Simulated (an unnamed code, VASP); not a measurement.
TaN in VASP and in the unnamed code

```
Ta N
1.0
     3.00563    0.00000    0.00000
    -1.50282    2.60295    0.00000
     0.00000    0.00000   19.26666
Ta N
7 7
Direct
  0.00000 0.00000 0.99884
  0.33333 0.66667 0.14402
  0.00000 0.00000 0.28949
  0.33333 0.66667 0.43418
  0.66667 0.33333 0.57143
  0.00000 0.00000 0.70868
  0.33333 0.66667 0.85337
  0.66667 0.33333 0.07143
  0.66667 0.33333 0.21654
  0.66667 0.33333 0.35936
  0.00000 0.00000 0.50338
  0.33333 0.66667 0.63948
  0.66667 0.33333 0.78350
  0.66667 0.33333 0.92632
```

Alike in both runs: functional PBE; k mesh 12 × 12 × 3; occupations gaussian, width 0.1 eV; no spin polarisation.

The unnamed code relaxed the structure, and its values are those at the end. VASP's run is a single point on that final structure, the one shown.

```csv
,VASP,unnamed code
version,VASP 6.6.1,unnamed code
potentials or method,"VASP PAW PBE potentials, release 64 (Ta_pv, N)","scalar-relativistic, plane waves, PAW"
plane-wave cutoff (eV),520,420
valence electrons in the cell,112,126
```

The unnamed code gave:

* gap on the k mesh at the Fermi level (eV): none
* pressure (GPa): 0.0
* rms of the force components (eV/Å): 0.001

**Question.** What did VASP give for the same quantities?

**Answer.** gap on the k mesh at the Fermi level (eV): none; pressure (GPa): 0.8; rms of the force components (eV/Å): 0.003.

A gap of «none» marks a metal or a gap that the smearing closes. VASP's potentials hold 112 valence electrons a cell and the unnamed code's 126, so a difference there can come from the potentials and not from the codes.

Spin-orbit coupling is off throughout.

Cost of the runs:

|  | VASP | unnamed code |
| --- | --- | --- |
| wall time | not given | 14 min |
| run on | 1 core | 1 thread |
| processor | virtual AMD Turin | Arm Neoverse N1 |
| launch command | `mpirun -np 1 vasp_std > vasp.out` | `dft run input.yaml --threads 1 --pin off --max-ram 2560MiB --backend cpu --events-out ev --progress --plain --runs-dir out` |

Each run was timed once on a host shared with other jobs, which can slow it. The unnamed code's time covers its whole relaxation, of 12 steps. The unnamed code was a development build.
